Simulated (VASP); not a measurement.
**SnSeS: single point with PBE+D3(BJ)**

System: SnSeS, a slab with vacuum.

```
Sn S Se
1.0
     3.67022    0.00000    0.00000
    -1.83511    3.17850    0.00000
     0.00000    0.00000   32.00000
Sn S Se
1 1 1
Direct
  0.00000 0.00000 0.50165
  0.33333 0.66667 0.54813
  0.66667 0.33333 0.45022
```

This cell differs from its parent crystal: biaxial strain -0.020, then relaxed in part.

```json
{"Program": "VASP 6.6.1", "Task": "single point", "Functional": "PBE", "Dispersion": "D3(BJ)", "Potentials or basis": "VASP PAW PBE potentials, release 64 (Sn_d, S, Se)", "Cutoff": "400 eV", "k mesh": "9 × 9 × 1", "Occupations": "gaussian, width 0.02 eV", "Spin": "no spin polarisation"}
```

```yaml
Largest_force: 0.013 eV/Å
Band_gap_on_the_k_mesh: 0.85 eV (least direct gap 1.42 eV)
Dispersion_energy_per_atom: -0.251 eV
```

Forces on the atoms (eV/Å):
```
Sn   0.000  0.000  0.012
S    0.000  0.000  0.001
Se   0.000  0.000 -0.013
```

Levels at points of the mesh, in eV from the valence-band top:
| k point | band 10 | band 11 | band 12 | band 13 | band 14 | band 15 | band 16 | band 17 |
| --- | --- | --- | --- | --- | --- | --- | --- | --- |
| (0.00, 0.00, 0.00) | -1.01 | -1.01 | 0.00 | 0.00 | 1.81 | 3.40 | 4.87 | 4.87 |

It took 2.7 min on 1 thread of Intel Xeon 8481C, on a shared host, peak memory 0.37 GiB.

Caveat: the cell differs from its parent crystal (biaxial strain -0.020, then relaxed in part); spin-orbit coupling is left out, which moves the levels of the heavy elements.
